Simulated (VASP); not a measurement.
Write the native input for VASP 6.6.1 that does the following.

```yaml
Task: single point
Functional: PBE
Dispersion: D3(BJ)
Potentials_or_basis: VASP PAW PBE potentials, release 64 (Mg, O)
Cutoff: 520 eV
k_mesh: 9 × 9 × 1
Occupations: gaussian, width 0.05 eV
Spin: no spin polarisation
Dipole_correction: yes
Further_INCAR_settings: ALGO = Normal; EDIFF = 1e-06; NBANDS = 16; NELMDL = -8
```

The structure of MgO lies in POSCAR:

```
MgO
1.0
    3.2945171172      0.0000000000      0.0000000000
   -1.6472585586      2.8531355167      0.0000000000
    0.0000000000      0.0000000000     17.5000000000
Mg O
2 2
Direct
    0.3333333333      0.6666666667      0.2571428571
    0.5000000000      1.0000000000      0.5085714286
    0.6666666667      0.3333333333      0.2571428571
    0.1666666667      1.3333333333      0.5085714286
```

This cell differs from its parent crystal: layers slid over each other.

These files were run (other wordings do the same):

INCAR

```
ALGO = Normal
DIPOL = 0.5 0.5 0.383
EDIFF = 1E-6
ENCUT = 520
GGA = PE
GGA_COMPAT = F
IDIPOL = 3
ISIF = 2
ISMEAR = 0
IVDW = 12
LASPH = T
LCHARG = T
LDIPOL = T
LELF = T
LREAL = F
LVACPOTAV = T
LVHAR = T
LWAVE = F
NBANDS = 16
NELM = 120
NELMDL = -8
PREC = Accurate
SIGMA = 0.05
```

KPOINTS

```
k-points
0
Gamma
  9 9 1
```

Potentials or basis: VASP PAW PBE potentials, release 64 (Mg, O).

The run is started by

```bash
$ cat potpaw_PBE.64/Mg/POTCAR potpaw_PBE.64/O/POTCAR > POTCAR
$ mpirun -np 1 vasp_std > vasp.out
```

It gave:

```json
{"Largest force": "0.074 eV/Å", "Band gap on the k mesh": "3.01 eV (least direct gap 3.35 eV)", "Dispersion energy per atom": "-0.101 eV"}
```

Caveat: the cell differs from its parent crystal (layers slid over each other).

It took 2.2 min on 1 thread of Intel(R) Xeon(R) Processor (Emerald Rapids), with other jobs on the host, peak memory 0.34 GiB.
